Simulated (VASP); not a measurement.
# MoS2 (l.pb) in VASP: single point with LDA

Aim: the single point of MoS2 (l.pb) with LDA.

Program: VASP 6.6.1. These are calculated values, not measurements. Logs are shortened: lines on timing, memory, paths and dates and some standing lists are left out, and cuts for length are marked.

**1. The cell of the first run**

The cell holds a slab with vacuum, 3 atoms: a = 3.120 Å, b = 3.120 Å, c = 24.833 Å, α = 90.00°, β = 90.00°, γ = 120.00°.

**2. Single point, LDA**

The input, INCAR:

```
PREC = Accurate
ENCUT = 400
EDIFF = 1E-6
ISMEAR = 0
SIGMA = 0.04
LREAL = F
LASPH = T
NELM = 120
ALGO = Normal
ISIF = 2
LWAVE = F
LCHARG = F
LDIPOL = T
IDIPOL = 3
DIPOL = 0.5 0.5 0.625
NBANDS = 20
GGA_COMPAT = F
NELMDL = -8
```

The input, KPOINTS:

```
regular mesh
0
Gamma
  12 12 1
```

The input, POSCAR:

```
MoS2
1.0
    3.1200732144      0.0000000000      0.0000000000
   -1.5600366072      2.7020626653      0.0000000000
    0.0000000000      0.0000000000     24.8330832732
S Mo
2 1
Direct
    0.6666666667      0.3333333333      0.5598456214
    0.6666666667      0.3333333333      0.6886277855
    0.3333333333      0.6666666667      0.6264864135
```

Potentials or basis: VASP PAW LDA potentials, release 64 (S, Mo_sv).

Command:

```
$ cat potpaw_LDA.64/S/POTCAR potpaw_LDA.64/Mo_sv/POTCAR > POTCAR
$ mpirun -np 1 vasp_std > vasp.out
```

OUTCAR:

```text
PREC = Accurate
   ENCUT = 400
   EDIFF = 1E-6
   ISMEAR = 0
   LREAL = F
   LASPH = T
   NELM = 120
   ISIF = 2
   NELMDL = -8

 ion  position               nearest neighbor table
   1  0.667  0.333  0.560-   3 2.45   3 2.45   3 2.45
   2  0.667  0.333  0.689-   3 2.37   3 2.37   3 2.37
   3  0.333  0.667  0.626-   2 2.37   2 2.37   2 2.37   1 2.45   1 2.45   1 2.45

  LATTYP: Found a hexagonal cell.
 ALAT       =     3.1200732144
 C/A-ratio  =     7.9591347916

  Lattice vectors:

 A1 = (   3.1200732144,   0.0000000000,   0.0000000000)
 A2 = (  -1.5600366072,   2.7020626653,   0.0000000000)
 A3 = (   0.0000000000,   0.0000000000,  24.8330832732)

Analysis of symmetry for initial positions (statically):
=====================================================================
 Subroutine PRICEL returns:
 Original cell was already a primitive cell.

 Routine SETGRP: Setting up the symmetry group for a
 hexagonal supercell.

 Subroutine GETGRP returns: Found  6 space group operations
 (whereof  6 operations were pure point group operations)
 out of a pool of 24 trial point group operations.

The static configuration has the point symmetry C_3v.

Analysis of symmetry for dynamics (positions and initial velocities):
=====================================================================
 Subroutine PRICEL returns:
 Original cell was already a primitive cell.

 Routine SETGRP: Setting up the symmetry group for a
 hexagonal supercell.

 Subroutine GETGRP returns: Found  6 space group operations
 (whereof  6 operations were pure point group operations)
 out of a pool of 24 trial point group operations.

The dynamic configuration has the point symmetry C_3v.

 Subroutine INISYM returns: Found  6 space group operations
 (whereof  6 operations are pure point group operations),
 and found     1 'primitive' translations

----------------------------------------------------------------------------------------

                                     Primitive cell

  volume of cell :     209.3586

  direct lattice vectors                    reciprocal lattice vectors
     3.120073214  0.000000000  0.000000000     0.320505299  0.185043821  0.000000000
    -1.560036607  2.702062665  0.000000000     0.000000000  0.370087642  0.000000000
     0.000000000  0.000000000 24.833083273     0.000000000  0.000000000  0.040268862

  length of vectors
     3.120073214  3.120073214 24.833083273     0.370087642  0.370087642  0.040268862

  position of ions in fractional coordinates (direct lattice)
     0.666666667  0.333333333  0.559845621
     0.666666667  0.333333333  0.688627786
     0.333333333  0.666666667  0.626486413

  ion indices of the primitive-cell ions
   primitive index   ion index
                 1           1
                 2           2
                 3           3

----------------------------------------------------------------------------------------

 KPOINTS: regular mesh

Automatic generation of k-mesh.
 Grid dimensions read from file:
 generate k-points for:   12   12    1

 Generating k-lattice:

  Cartesian coordinates                     Fractional coordinates (reciprocal lattice)
     0.026708775  0.015420318  0.000000000     0.083333333  0.000000000  0.000000000
     0.000000000  0.030840637  0.000000000     0.000000000  0.083333333  0.000000000
     0.000000000  0.000000000  0.040268862     0.000000000  0.000000000  1.000000000

  Length of vectors
     0.030840637  0.030840637  0.040268862

  Shift w.r.t. Gamma in fractional coordinates (k-lattice)
     0.000000000  0.000000000  0.000000000

 Subroutine IBZKPT returns following result:
 ===========================================

 Found     19 irreducible k-points:

 Following reciprocal coordinates:
            Coordinates               Weight
  0.000000  0.000000  0.000000      1.000000
  0.083333  0.000000  0.000000      6.000000
  0.166667 -0.000000  0.000000      6.000000
  0.250000 -0.000000  0.000000      6.000000
  0.333333 -0.000000  0.000000      6.000000
  0.416667 -0.000000  0.000000      6.000000
[... 11 lines left out ...]
  0.333333  0.250000  0.000000     12.000000
  0.333333  0.333333  0.000000      2.000000
   k-points           NKPTS =     19   k-points in BZ     NKDIM =     19   number of bands    NBANDS=     20
   number of dos      NEDOS =    301   number of ions     NIONS =      3
   total plane-waves  NPLWV =  64800
   dimension x,y,z NGX =    20 NGY =   20 NGZ =  162
   dimension x,y,z NGXF=    40 NGYF=   40 NGZF=  324
   ions per type =               2   1
   NGX,Y,Z   is equivalent  to a cutoff of  10.66, 10.66, 10.85 a.u.
   NGXF,Y,Z  is equivalent  to a cutoff of  21.31, 21.31, 21.69 a.u.
 SYSTEM =  unknown system
   PREC   = accura    normal or accurate (medium, high low for compatibility)
   ISTART =      0    job   : 0-new  1-cont  2-samecut
   ICHARG =      2    charge: 1-file 2-atom 10-const
   ISPIN  =      1    spin polarized calculation?
   LNONCOLLINEAR =      F non collinear calculations
   LSORBIT =      F    spin-orbit coupling
   LASPH  =      T    aspherical Exc in radial PAW
   ENCUT  =  400.0 eV  29.40 Ry    5.42 a.u.   5.09  5.09 40.50*2*pi/ulx,y,z
   NELM   =    120;   NELMIN=  2; NELMDL= -8     # of ELM steps
   EDIFF  = 0.1E-05   stopping-criterion for ELM
   LREAL  =      F    real-space projection
   EDIFFG = 0.1E-04   stopping-criterion for IOM
   NSW    =      0    number of steps for IOM
   IBRION =     -1    ionic relax: 0-MD 1-quasi-New 2-CG
   NFREE  =      0    steps in history (QN), initial steepest desc. (CG)
   ISIF   =      2    stress and relaxation
   ISYM   =      2    0-nonsym 1-usesym 2-fastsym
   POTIM  = 0.5000    time-step for ionic-motion
   TEBEG  =    0.0;   TEEND  =   0.0 temperature during run
   PSTRESS=    0.0 pullay stress
   NELECT =      26.0000    total number of electrons
   NUPDOWN=      -1.0000    fix difference up-down
   EMIN   =  10.00;   EMAX   =-10.00  energy-range for DOS
   EFERMI =   0.00;   METHOD = LEGACY
   ISMEAR =     0;   SIGMA  =   0.04  broadening in eV -4-tet -1-fermi 0-gaus
   EFERMI_NEDOS =   21; number of points for ismear=-14 and -15
   IALGO  =     38    algorithm
   IMIX   =      4    mixing-type and parameters
     AMIX     =   0.40;   BMIX     =  1.00
     AMIX_MAG =   1.60;   BMIX_MAG =  1.00
  volume/ion in A,a.u.               =      69.79       470.94
  Fermi-wavevector in a.u.,A,eV,Ry     =   0.816775  1.543481  9.076733  0.667121
  Thomas-Fermi vector in A             =   1.927104
   LORBIT       =      0    0 simple, 1 ext, 2 COOP (PROOUT), +10 PAW based schemes
   GGA     = CA    functional components
   LHFCALC =     F    Hartree Fock is set to
   AEXX    =    0.0000 exact exchange contribution
   IVDW    =     0    specifies the selected vdW correction
   LEPSILON=     F    determine dielectric tensor
   LRPA    =     F    only Hartree local field effects (RPA)
 non-spin polarized calculation
 Gauss-broadening in eV      SIGMA  =   0.04
  energy-cutoff  :      400.00
  volume of cell :      209.36
 maximum number of plane-waves:      3835
   NGX = 11   NGY = 11   NGZ = 81

 dipolmoment           0.000000      0.000000     -0.004929 electrons x Angstroem

 number of electron      26.0000004 magnetization

 dipolmoment           0.000000      0.000000      0.003428 electrons x Angstroem

 Free energy of the ion-electron system (eV)
  ---------------------------------------------------
  ext. energy  EPLUGINS =         0.00000000
  ---------------------------------------------------
  free energy    TOTEN  =       -24.28090811 eV

  energy without entropy =      -24.28090811  energy(sigma->0) =      -24.28090811

 E-fermi :  -2.5539     XC(G=0):  -3.2349

 val. band max:       -2.8215394647   @ k =   0.3333   0.3333   0.0000
 cond. band min:      -1.0811308633   @ k =   0.1667   0.1667   0.0000
 fundamental gap:      1.7404086015
 Fermi energy:        -2.5538912218

 k-point     1 :       0.0000    0.0000    0.0000
  band No.  band energies     occupation
      1     -63.2713      2.00000
      2     -37.6542      2.00000
      3     -37.3510      2.00000
      4     -37.3510      2.00000
      5     -16.9508      2.00000
      6     -15.7061      2.00000
[... 12 lines left out ...]
     19       2.8999      0.00000
     20       3.3948      0.00000

 k-point     2 :       0.0833    0.0000    0.0000
  band No.  band energies     occupation
      1     -63.2680      2.00000
      2     -37.6479      2.00000
      3     -37.3824      2.00000
      4     -37.3582      2.00000
      5     -16.8397      2.00000
      6     -15.6555      2.00000
[... 12 lines left out ...]
     19       3.0445      0.00000
     20       3.5617      0.00000

 k-point     3 :       0.1667   -0.0000    0.0000
  band No.  band energies     occupation
      1     -63.2589      2.00000
      2     -37.6312      2.00000
      3     -37.4678      2.00000
      4     -37.3776      2.00000
      5     -16.5229      2.00000
      6     -15.5108      2.00000
[... 12 lines left out ...]
     19       3.4542      0.00000
     20       3.9947      0.00000

 k-point     4 :       0.2500   -0.0000    0.0000
  band No.  band energies     occupation
      1     -63.2465      2.00000
      2     -37.6088      2.00000
      3     -37.5822      2.00000
      4     -37.4040      2.00000
      5     -16.0512      2.00000
      6     -15.2950      2.00000
[... 314 lines left out ...]
 k-point    18 :       0.3333    0.2500    0.0000
  band No.  band energies     occupation
      1     -63.2169      2.00000
      2     -37.7282      2.00000
      3     -37.5902      2.00000
      4     -37.5534      2.00000
      5     -14.7612      2.00000
      6     -14.5249      2.00000
[... 12 lines left out ...]
     19       5.3999      0.00000
     20       6.4334      0.00000

 k-point    19 :       0.3333    0.3333    0.0000
  band No.  band energies     occupation
      1     -63.2153      2.00000
      2     -37.6923      2.00000
      3     -37.6455      2.00000
      4     -37.5503      2.00000
      5     -14.6965      2.00000
      6     -14.4469      2.00000
[... 12 lines left out ...]
     19       4.6094      0.00000
     20       6.7132      0.00000

------------------------ aborting loop because EDIFF is reached ----------------------------------------

 vacuum level on the upper side and lower side of the slab       (xc-potential included)         0.025        -0.047

  FORCE on cell =-STRESS in cart. coord.  units (eV):
  Direction    XX          YY          ZZ          XY          YZ          ZX
  --------------------------------------------------------------------------------------
  -------------------------------------------------------------------------------------
  Total       -0.8725782     -0.8725782     -2.7177031      0.0000000      0.0000000      0.0000000
  in kB       -6.6776571     -6.6776571    -20.7980085      0.0000000      0.0000000      0.0000000
  external PRESSURE =     -11.3844409 kB  Pullay stress =       0.0000000 kB

 VOLUME and BASIS-vectors are now :
 -----------------------------------------------------------------------------
  energy-cutoff  :      400.00
  volume of cell :      209.36
      direct lattice vectors                 reciprocal lattice vectors
     3.120073214  0.000000000  0.000000000     0.320505299  0.185043821  0.000000000
    -1.560036607  2.702062665  0.000000000     0.000000000  0.370087642  0.000000000
     0.000000000  0.000000000 24.833083273     0.000000000  0.000000000  0.040268862

 POSITION                                       TOTAL-FORCE (eV/Angst)
 -----------------------------------------------------------------------------------
      1.56004      0.90069     13.90269         0.000000      0.000000      1.595207
      1.56004      0.90069     17.10075         0.000000     -0.000000      0.011238
     -0.00000      1.80138     15.55759        -0.000000      0.000000     -1.606445
 -----------------------------------------------------------------------------------
    total drift:                                0.000001     -0.000001     -0.000436

  FREE ENERGIE OF THE ION-ELECTRON SYSTEM (eV)
  ---------------------------------------------------
  free  energy   TOTEN  =       -24.2809081112 eV

  energy  without entropy=      -24.2809081112  energy(sigma->0) =      -24.28090811

 vacuum level on the upper side and lower side of the slab         3.295         3.222
```

Run time: 40 s. Hardware: 1 thread of Intel Xeon 6975P-C (Granite Rapids), shared host; peak memory 0.22 GiB.

What came out:

```yaml
Free_energy: -24.2809 eV
Largest_force: 1.606 eV/Å
Band_gap_on_the_k_mesh: 1.74 eV, indirect (least direct gap 1.95 eV)
```

Forces in eV/Å, atoms in the order of the input:
```
S    0.000  0.000  1.595
S    0.000  0.000  0.011
Mo   0.000  0.000 -1.606
```

Levels at points of the mesh, in eV from the valence-band top:
| k point | band 9 | band 10 | band 11 | band 12 | band 13 | band 14 | band 15 | band 16 | band 17 | band 18 |
| --- | --- | --- | --- | --- | --- | --- | --- | --- | --- | --- |
| (0.00, 0.00, 0.00) | -2.45 | -2.06 | -1.23 | -1.23 | -0.25 | 2.81 | 2.81 | 3.20 | 3.20 | 5.52 |
| (0.50, 0.00, 0.00) | -4.11 | -3.06 | -2.06 | -0.71 | -0.66 | 2.49 | 2.89 | 3.83 | 4.34 | 6.17 |
